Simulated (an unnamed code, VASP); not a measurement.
# CaF in VASP and in the unnamed code

```
Ca F
1.0
     3.80501    0.00000    0.00000
    -0.09785    6.81613    0.00000
    -0.10096   -2.00234    6.60731
Ca F
4 4
Direct
  0.80969 0.75500 0.25805
  0.22769 0.76816 0.74396
  0.27296 0.26012 0.22959
  0.76391 0.24387 0.76189
  0.26339 0.11790 0.87307
  0.72036 0.88997 0.60166
  0.76681 0.38145 0.11017
  0.17520 0.58353 0.42160
```

Change from the starting cell: the structure that the rattled cell fell into.

Alike in both runs: task relaxation of cell and atoms; functional PBE; k mesh 4 × 4 × 4; occupations gaussian, width 0.1 eV; no spin polarisation.

|  | VASP | unnamed code |
| --- | --- | --- |
| version | VASP 6.6.1 | unnamed code |
| potentials or method | VASP PAW PBE potentials, release 64 (Ca_sv, F) | scalar-relativistic, plane waves, PAW |
| plane-wave cutoff (eV) | 600 | 420 |
| valence electrons in the cell | 68 | 68 |

```csv
,VASP,unnamed code,unnamed code less VASP
"gap on the k mesh at the Fermi level, each at its own relaxed structure (eV)",none,none,-
relaxed volume (Å³/atom),22.17,22.12,-0.051
relaxed length of the cell vector where the two differ most in proportion (Å),3.970,3.961,-0.0085
```

A gap of «none» marks a metal or a gap that the smearing closes.

The k mesh is coarse, so the values compare programs but aren't converged.

How long it took:

- unnamed code: 108 s of wall time on 1 thread of an AMD EPYC 9R14 (Zen 4), started by `dft run input.yaml --threads 1 --pin off --max-ram 2560MiB --backend cpu --events-out ev --progress --plain --runs-dir out`.

Each run was timed once on a shared host, so it is rough. The unnamed code's time covers its whole relaxation, of 8 steps. The unnamed code was a development build. These times show the scale of the cost.
